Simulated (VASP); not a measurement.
# AlN (P6_3mc) in VASP: notebook

Runs on AlN. Level: LDA. Tasks: elastic constants.

Program: VASP 6.6.1. These are calculated values, not measurements. Logs are shortened: lines on timing, memory, paths and dates and some standing lists are left out, and cuts for length are marked.

### 1 The cell of the first run

The structure is hexagonal, space group P6_3mc (No. 186). Conventional cell: a = 3.084 Å, b = 3.084 Å, c = 4.935 Å, α = 90.00°, β = 90.00°, γ = 120.00°. Within 2.5 Å of Al (site symmetry 3m) lie 4 N at 1.87 to 1.89 Å. Within 2.5 Å of N (site symmetry 3m) lie 4 Al at 1.87 to 1.89 Å.

### 2 Elastic constants, LDA

INCAR

```
ALGO     = Normal         # electronic algorithm
EDIFF    = 1E-8           # SCF threshold, eV
ENCUT    = 600            # plane-wave cutoff, eV
IBRION   = 6              # ionic algorithm
ISIF     = 3              # what is computed and relaxed
ISMEAR   = 0              # smearing method
LASPH    = True           # aspherical terms in the spheres
LCHARG   = False          # write CHGCAR
LREAL    = False          # projectors in reciprocal space
LWAVE    = False          # write WAVECAR
NBANDS   = 16             # bands
NELM     = 80             # most SCF steps
NFREE    = 2            
NSW      = 1              # ionic steps
POTIM    = 0.015          # step
PREC     = Accurate       # precision mode
SIGMA    = 0.01           # smearing width, eV
```

KPOINTS

```
k-points
0
Gamma
  8 8 4
```

POSCAR

```
AlN
1.0
    3.0843150289      0.0000000000      0.0000000000
   -1.5421575145      2.6710951683      0.0000000000
    0.0000000000      0.0000000000      4.9346559146
Al N
2 2
Direct
    0.3333333333      0.6666666667     -0.0010312562
    0.6666666667      0.3333333333      0.4989687438
    0.3333333333      0.6666666667      0.3810312562
    0.6666666667      0.3333333333      0.8810312562
```

Potentials or basis: VASP PAW LDA potentials, release 64 (Al, N).

Started as:

```
$ cat potpaw_LDA.64/Al/POTCAR potpaw_LDA.64/N/POTCAR > POTCAR
$ mpirun -np 1 vasp_std > vasp.out
```

OUTCAR:

```text
EDIFF = 1E-8
   ENCUT = 600
   IBRION = 6
   ISIF = 3
   ISMEAR = 0
   LASPH = True
   LREAL = False
   NELM = 80
   NFREE = 2
   NSW = 1
   POTIM = 0.015
   PREC = Accurate

 ion  position               nearest neighbor table
   1  0.333  0.667  0.999-   4 1.87   4 1.87   4 1.87   3 1.89   2 3.04   2 3.04   2 3.04   2 3.04
                             2 3.04   2 3.04
   2  0.667  0.333  0.499-   3 1.87   3 1.87   3 1.87   4 1.89   1 3.04   1 3.04   1 3.04   1 3.04
                             1 3.04   1 3.04
   3  0.333  0.667  0.381-   2 1.87   2 1.87   2 1.87   1 1.89
   4  0.667  0.333  0.881-   1 1.87   1 1.87   1 1.87   2 1.89

  LATTYP: Found a hexagonal cell.
 ALAT       =     3.0843150289
 C/A-ratio  =     1.5999195505

  Lattice vectors:

 A1 = (   3.0843150289,   0.0000000000,   0.0000000000)
 A2 = (  -1.5421575145,   2.6710951683,   0.0000000000)
 A3 = (   0.0000000000,   0.0000000000,   4.9346559146)

Analysis of symmetry for initial positions (statically):
=====================================================================
 Subroutine PRICEL returns:
 Original cell was already a primitive cell.

 Routine SETGRP: Setting up the symmetry group for a
 hexagonal supercell.

 Subroutine GETGRP returns: Found 12 space group operations
 (whereof  6 operations were pure point group operations)
 out of a pool of 24 trial point group operations.

The static configuration has the point symmetry C_3v.
 The point group associated with its full space group is C_6v.

Analysis of symmetry for dynamics (positions and initial velocities):
=====================================================================
 Subroutine PRICEL returns:
 Original cell was already a primitive cell.

 Routine SETGRP: Setting up the symmetry group for a
 hexagonal supercell.

 Subroutine GETGRP returns: Found 12 space group operations
 (whereof  6 operations were pure point group operations)
 out of a pool of 24 trial point group operations.

The dynamic configuration has the point symmetry C_3v.
 The point group associated with its full space group is C_6v.

 Subroutine INISYM returns: Found 12 space group operations
 (whereof  6 operations are pure point group operations),
 and found     1 'primitive' translations

----------------------------------------------------------------------------------------

                                     Primitive cell

  volume of cell :      40.6542

  direct lattice vectors                    reciprocal lattice vectors
     3.084315029  0.000000000  0.000000000     0.324221096  0.187189137  0.000000000
    -1.542157514  2.671095168  0.000000000     0.000000000  0.374378274  0.000000000
     0.000000000  0.000000000  4.934655915     0.000000000  0.000000000  0.202648375

  length of vectors
     3.084315029  3.084315029  4.934655915     0.374378274  0.374378274  0.202648375

  position of ions in fractional coordinates (direct lattice)
     0.333333333  0.666666667  0.998968744
     0.666666667  0.333333333  0.498968744
     0.333333333  0.666666667  0.381031256
     0.666666667  0.333333333  0.881031256

  ion indices of the primitive-cell ions
   primitive index   ion index
                 1           1
[... 118 lines left out ...]

 Free energy of the ion-electron system (eV)
  ---------------------------------------------------
  ext. energy  EPLUGINS =         0.00000000
  ---------------------------------------------------
  free energy    TOTEN  =       -32.84078609 eV

  energy without entropy =      -32.84078609  energy(sigma->0) =      -32.84078609

------------------------ aborting loop because EDIFF is reached ----------------------------------------

  FORCE on cell =-STRESS in cart. coord.  units (eV):
  Direction    XX          YY          ZZ          XY          YZ          ZX
  --------------------------------------------------------------------------------------
  -------------------------------------------------------------------------------------
  Total        0.3935265      0.3935265      0.3874325     -0.0000000      0.0000000      0.0000000
  in kB       15.5088507     15.5088507     15.2686859     -0.0000000      0.0000000      0.0000000
  external PRESSURE =      15.4287958 kB  Pullay stress =       0.0000000 kB
[... 95 lines left out ...]
  FREE ENERGIE OF THE ION-ELECTRON SYSTEM (eV)
  ---------------------------------------------------
  free  energy   TOTEN  =       -32.8205099185 eV

  energy  without entropy=      -32.8205099185  energy(sigma->0) =      -32.82050992

[... ionic steps 4 to 18 ...]

--------------------------------------- Ionic step       19  -------------------------------------------

 number of electron      15.9999999 magnetization

------------------------ aborting loop because EDIFF is reached ----------------------------------------
[... 71 lines left out ...]
--------------------------------------- Ionic step       21  -------------------------------------------

 number of electron      16.0000000 magnetization

 Free energy of the ion-electron system (eV)
  ---------------------------------------------------
  ext. energy  EPLUGINS =         0.00000000
  ---------------------------------------------------
  free energy    TOTEN  =       -32.83839455 eV

  energy without entropy =      -32.83839455  energy(sigma->0) =      -32.83839455

 E-fermi :   6.1901     XC(G=0): -11.3634

 val. band max:        6.1376837915   @ k =   0.0000   0.0000   0.0000
 cond. band min:      10.6226322553   @ k =   0.0000   0.0000   0.0000
 fundamental gap:      4.4849484638
 Fermi energy:         6.1900752581

 k-point     1 :       0.0000    0.0000    0.0000
  band No.  band energies     occupation
      1      -9.0422      2.00000
      2      -6.7308      2.00000
      3      -0.0221      2.00000
      4       5.2761      2.00000
      5       5.2761      2.00000
      6       5.9400      2.00000
[... 433 lines left out ...]
      3       0.9243      2.00000
      4       0.9491      2.00000
      5       4.5994      2.00000
      6       4.6284      2.00000
[... 8 lines left out ...]
     15      19.3499      0.00000
     16      19.4797      0.00000

 [... further k-points ...]
[... 5 lines left out ...]
  --------------------------------------------------------------------------------------
  -------------------------------------------------------------------------------------
  Total        0.3027985      0.3027985      0.6006829     -0.0000000      0.0000000      0.0000000
  in kB       11.9332665     11.9332665     23.6728666     -0.0000000      0.0000000      0.0000000
  external PRESSURE =      15.8464665 kB  Pullay stress =       0.0000000 kB
[... 19 lines left out ...]
  FREE ENERGIE OF THE ION-ELECTRON SYSTEM (eV)
  ---------------------------------------------------
  free  energy   TOTEN  =       -32.8383945538 eV

  energy  without entropy=      -32.8383945538  energy(sigma->0) =      -32.83839455

 INTERNAL STRAIN TENSORS FROM STRAINED CELLS
 ============================================

 INTERNAL STRAIN TENSOR FOR ION    1 for displacements in x,y,z  (eV/Angst):
          X           Y           Z          XY          YZ          ZX
  --------------------------------------------------------------------------------
  x     0.00000    -0.00000    -0.00000    -9.90816     0.00000    -5.88030
  y    -9.93578     9.97325    -0.00000    -0.00005    -5.87105     0.00000
  z    -6.13743    -6.14767    13.64514    -0.00034    -0.00153    -0.00015

 INTERNAL STRAIN TENSORS FROM DISPLACED ATOMS
 ============================================

 INTERNAL STRAIN TENSOR FOR ION    1 for displacements in x,y,z  (eV/Angst):
          X           Y           Z          XY          YZ          ZX
  --------------------------------------------------------------------------------
  x     0.00000    -0.00000    -0.00000    -9.92333     0.00000    -5.87610
  y    -9.92333     9.92333     0.00000    -0.00000    -5.87610     0.00000
  z    -6.11958    -6.11958    13.58898     0.00000     0.00000    -0.00000

 INTERNAL STRAIN TENSOR FOR ION    4 for displacements in x,y,z  (eV/Angst):
          X           Y           Z          XY          YZ          ZX
  --------------------------------------------------------------------------------
  x    -0.00000     0.00000     0.00000    11.51644    -0.00000     5.87979
  y    11.51644   -11.51644     0.00000     0.00000     5.87979    -0.00000
  z     6.12441     6.12441   -13.59456    -0.00000     0.00000    -0.00000

 Eigenvectors and eigenvalues of the dynamical matrix
 ----------------------------------------------------

   1 f  =   22.107123 THz   138.903149 2PiTHz  737.414240 cm-1    91.427672 meV
             X         Y         Z           dx          dy          dz
     -0.000000  1.780730  4.929567    -0.000000    0.000000    0.016841
      1.542158  0.890365  2.462239    -0.000000    0.000000   -0.016841
     -0.000000  1.780730  1.880258     0.000000   -0.000000   -0.706906
      1.542158  0.890365  4.347586     0.000000   -0.000000    0.706906
[... 71 lines left out ...]
  12 f/i=    0.000889 THz     0.005589 2PiTHz    0.029668 cm-1     0.003678 meV
             X         Y         Z           dx          dy          dz
     -0.000000  1.780730  4.929567    -0.540074    0.193706    0.000000
      1.542158  0.890365  2.462239    -0.540074    0.193706    0.000000
     -0.000000  1.780730  1.880258    -0.389013    0.139525    0.000000
      1.542158  0.890365  4.347586    -0.389013    0.139525    0.000000

--------------------------------------------------------------------------------------------------------

 ELASTIC MODULI CONTR FROM IONIC RELAXATION (kBar)
 Direction    XX          YY          ZZ          XY          YZ          ZX
 --------------------------------------------------------------------------------
 XX        -830.0254    391.8156    486.4462      0.0000      0.0000     -0.0000
 YY         391.8156   -830.0254    486.4462      0.0000     -0.0000      0.0000
 ZZ         486.4462    486.4462  -1079.9846     -0.0000      0.0000      0.0000
 XY           0.0000      0.0000     -0.0000   -610.9205     -0.0000     -0.0000
 YZ           0.0000      0.0000      0.0000     -0.0000   -169.0841      0.0000
 ZX          -0.0000      0.0000      0.0000     -0.0000      0.0000   -169.0841
 --------------------------------------------------------------------------------

 TOTAL ELASTIC MODULI (kBar)
 Direction    XX          YY          ZZ          XY          YZ          ZX
 --------------------------------------------------------------------------------
 XX        4016.9525   1495.3951   1169.1894     -0.0000      0.0000     -0.0000
 YY        1495.3951   4016.9525   1169.1894     -0.0000     -0.0000      0.0000
 ZZ        1169.1894   1169.1894   3734.0956     -0.0000      0.0000      0.0000
 XY          -0.0000     -0.0000     -0.0000   1260.7787     -0.0000     -0.0000
 YZ           0.0000      0.0000      0.0000     -0.0000   1156.1544     -0.0000
 ZX          -0.0000      0.0000      0.0000     -0.0000     -0.0000   1156.1545
 --------------------------------------------------------------------------------
```

It took 5.6 min on 1 thread of Intel Xeon 6975P-C (Granite Rapids), shared host; peak memory 0.29 GiB.

What came out:

```
Voigt bulk modulus                                      : 217 GPa
Highest phonon frequency at Γ, LO-TO splitting left out : 737 cm⁻¹
```

Phonon frequencies in cm⁻¹ (negative: imaginary):
```tsv
q point	frequencies
(0.000, 0.000, 0.000)	0 0 0 239 239 557 631 679 679 689 689 737
```

Elastic tensor in Voigt notation (GPa, in the Cartesian axes of the cell as first typed):
```
403 151 118   0   0   0
151 403 118   0   0   0
118 118 375   0   0   0
  0   0   0 116   0   0
  0   0   0   0 116   0
  0   0   0   0   0 126
```

Clamped-ion elastic tensor (GPa):
```
486 112  70   0   0   0
112 486  70   0   0   0
 70  70 483   0   0   0
  0   0   0 133   0   0
  0   0   0   0 133   0
  0   0   0   0   0 187
```

Note on the elastic constants: the cell is under a pressure of 1.5 GPa, the mean of the first three numbers on the first "in kB" line of OUTCAR. VASP's IBRION = 6 tables leave the pressure out of the nine constants of the upper-left block (C11, C12, …, C33). This is a convention, and it matters only for a stressed cell: the moduli and the test of stability need the slopes of stress against strain, which include it. So 1.5 GPa was added to those nine, and the others, such as C44, are unchanged. That makes C11 403 GPa in place of 402, and the Voigt bulk modulus 217 GPa in place of 216. The table in the OUTCAR excerpt is as VASP printed it.

Caveat: the cell is under stress, which shifts elastic constants.

### 3 Elastic constants, LDA

This run uses another cell than the first one, of 10.21 Å³/atom.

INCAR

```
PREC = Accurate
ENCUT = 600
EDIFF = 1E-8
ISMEAR = 0
SIGMA = 0.01
LREAL = F
LASPH = T
NELM = 60
ALGO = Normal
ISIF = 3
LWAVE = F
LCHARG = F
GGA = CA
NBANDS = 16
IBRION = 6
NFREE = 2
POTIM = 0.015
NSW = 1
```

KPOINTS

```
regular mesh
0
Gamma
  8 8 4
```

POSCAR

```
AlN
1.0
    3.0887635703      0.0000000000      0.0000000000
   -1.5443817851      2.6749477181      0.0000000000
    0.0000000000      0.0000000000      4.9432640587
Al N
2 2
Direct
    0.3333333333      0.6666666667     -0.0009922734
    0.6666666667      0.3333333333      0.4990077266
    0.3333333333      0.6666666667      0.3809922734
    0.6666666667      0.3333333333      0.8809922734
```

Potentials or basis: VASP PAW LDA potentials, release 64 (Al, N).

Started as:

```
$ cat potpaw_LDA.64/Al/POTCAR potpaw_LDA.64/N/POTCAR > POTCAR
$ mpirun -np 1 vasp_std > vasp.out
```

Run time: 6.5 min. Hardware: 1 thread of Intel Xeon 6975P-C (Granite Rapids), shared host; peak memory 0.29 GiB.

The run converged. Its results:

* Voigt bulk modulus: 214 GPa
* Highest phonon frequency at Γ, LO-TO splitting left out: 734 cm⁻¹

Phonon frequencies in cm⁻¹ (negative: imaginary):
| q point | frequencies |
| --- | --- |
| (0.000, 0.000, 0.000) | 0 0 0 239 239 555 627 674 674 685 685 734 |

Elastic tensor in Voigt notation (GPa, in the Cartesian axes of the cell as first typed):
```
399 147 115   0   0   0
147 399 115   0   0   0
115 115 372   0   0   0
  0   0   0 115   0   0
  0   0   0   0 115   0
  0   0   0   0   0 126
```

Clamped-ion elastic tensor (GPa):
```
479 109  68   0   0   0
109 479  68   0   0   0
 68  68 476   0   0   0
  0   0   0 132   0   0
  0   0   0   0 132   0
  0   0   0   0   0 185
```

Note on the elastic constants: here the cell is under a pressure of 0.55 GPa, so 0.55 GPa was added to the nine constants of the upper-left block (C11, C12, …, C33).
